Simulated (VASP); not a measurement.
Here is a VASP 6.6.1 calculation.

INCAR

```
  PREC = Accurate
  ENCUT = 520
  EDIFF = 1E-6
  ISMEAR = 0
  SIGMA = 0.1
  LREAL = F
  LASPH = T
  NELM = 100
  ALGO = Normal
  ISIF = 2
  LWAVE = F
  LCHARG = F
  GGA = PS
  NBANDS = 36
```

Contents of KPOINTS:

```
regular mesh
0
Gamma
  18 18 8
```

POSCAR

```
Ge
1.0
    3.9969678618      0.0000000000      0.0000000000
   -1.9984839309      3.4614757064      0.0000000000
    0.0000000000      0.0000000000      6.6953106221
Ge
4
Direct
    0.6666666667      0.3333333333      0.0637391143
    0.3333333333      0.6666666667      0.5637391143
    0.6666666667      0.3333333333      0.4362608857
    0.3333333333      0.6666666667      0.9362608857
```

Potentials or basis: VASP PAW PBE potentials, release 64 (Ge_d).

The run is started by

```bash
$ cat potpaw_PBE.64/Ge_d/POTCAR > POTCAR
$ mpirun -np 1 vasp_std > vasp.out
```

**Question.** What does it give for the pressure?

**Answer.** -1.1 GPa.

**Question.** What does it give for the band gap on the k mesh?

**Answer.** Zero (bands 28 and 29 overlap by 0.02 eV).

Stress tensor (GPa, compression positive):
```
-0.49  0.00  0.00
 0.00 -0.49  0.00
 0.00  0.00 -2.44
```

Caveat: the cell differs from its parent crystal (strain along c alone, the other axes held: +1.5 %, then relaxed in part); semilocal functionals underestimate gaps, and a narrow one can read as zero; the PAW data sets were made with another functional, which shifts forces and pressure a little.

Timing: the PBEsol single point behind this (4 atoms in its input) took 3.9 min on one MPI rank of Intel Xeon 6975P-C (Granite Rapids). The host was shared with other jobs, which can slow a run.
